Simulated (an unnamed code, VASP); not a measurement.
**AlGaN2: VASP beside the unnamed code**

INCAR

```
  PREC = Accurate
  ENCUT = 600
  EDIFF = 1E-7
  ISMEAR = 0
  SIGMA = 0.01
  LREAL = F
  LASPH = T
  NELM = 100
  ALGO = Normal
  ISIF = 3
  LWAVE = F
  LCHARG = F
  GGA = CA
  IBRION = 2
  NSW = 80
  EDIFFG = -0.002
```

Contents of KPOINTS:

```
regular mesh
0
Gamma
  8 8 3
```

POSCAR

```
AlGaN2
1.0
    3.1500000000      0.0000000000      0.0000000000
   -1.5750000000      2.7279800219      0.0000000000
    0.0000000000      0.0000000000     10.1600000000
Al Ga N
2 2 4
Direct
    0.3333333333      0.6666666667      0.5098425200
    0.6666666667      0.3333333333      0.7549212600
    0.3333333333      0.6666666667      0.0000000000
    0.6666666667      0.3333333333      0.2549212600
    0.3333333333      0.6666666667      0.1919291300
    0.6666666667      0.3333333333      0.4468503900
    0.3333333333      0.6666666667      0.6968503900
    0.6666666667      0.3333333333      0.9419291300
```

Input for the unnamed code:

```yaml
crystal:
  lattice:
    - [3.15, 0.0, 0.0]
    - [-1.575, 2.7279800219, 0.0]
    - [0.0, 0.0, 10.16]
  atoms:
    - { symbol: Al, position: [0.3333333333, 0.6666666667, 0.50984252] }
    - { symbol: Al, position: [0.6666666667, 0.3333333333, 0.75492126] }
    - { symbol: Ga, position: [0.3333333333, 0.6666666667, 0.0] }
    - { symbol: Ga, position: [0.6666666667, 0.3333333333, 0.25492126] }
    - { symbol: "N", position: [0.3333333333, 0.6666666667, 0.19192913] }
    - { symbol: "N", position: [0.6666666667, 0.3333333333, 0.44685039] }
    - { symbol: "N", position: [0.3333333333, 0.6666666667, 0.69685039] }
    - { symbol: "N", position: [0.6666666667, 0.3333333333, 0.94192913] }
scf:
  occupations: { method: fixed }
output:
  forces: true
  stress: true
  eigenvalues: true
hamiltonian:
  xc: lda
kpoints:
  mp_grid: { grid: [8, 8, 3] }
relax:
  f_tol: 0.002
  max_steps: 60
  cell: { stress_tol: 0.03 }
```

Alike in both runs: task relaxation of cell and atoms; functional LDA; k mesh 8 × 8 × 3; no spin polarisation.

|  | VASP | unnamed code |
| --- | --- | --- |
| version | VASP 6.6.1 | unnamed code |
| potentials or method | VASP PAW LDA potentials, release 64 (Al, Ga_d, N) | scalar-relativistic, plane waves, PAW |
| plane-wave cutoff (eV) | 600 | 420 |
| occupations | gaussian, width 0.01 eV | fixed |
| valence electrons in the cell | 52 | 52 |

The unnamed code gave:

* gap on the k mesh at the Fermi level, each at its own relaxed structure (eV): 2.97
* relaxed volume (Å³/atom): 10.64
* relaxed cell length with the largest relative difference (Å): 10.097

Task: Estimate VASP's values.

Result: gap on the k mesh at the Fermi level, each at its own relaxed structure (eV): 2.95; relaxed volume (Å³/atom): 10.68; relaxed cell length with the largest relative difference (Å): 10.110.

LDA's correlation is that of Perdew and Zunger in VASP and of Perdew and Wang (1992) in the unnamed code.

How long it took:

- unnamed code: 33 s of wall time on 4 threads of an Intel Xeon Platinum 8259CL (Skylake/Cascade Lake), started by `dft run input.yaml --threads 4 --pin off --max-ram 12288MiB --backend cpu --events-out ev --progress --plain --runs-dir out`.

Each time is that of a single run on a shared host, so it is rough. The unnamed code's time covers its whole relaxation, of 10 steps. The unnamed code was a development build.
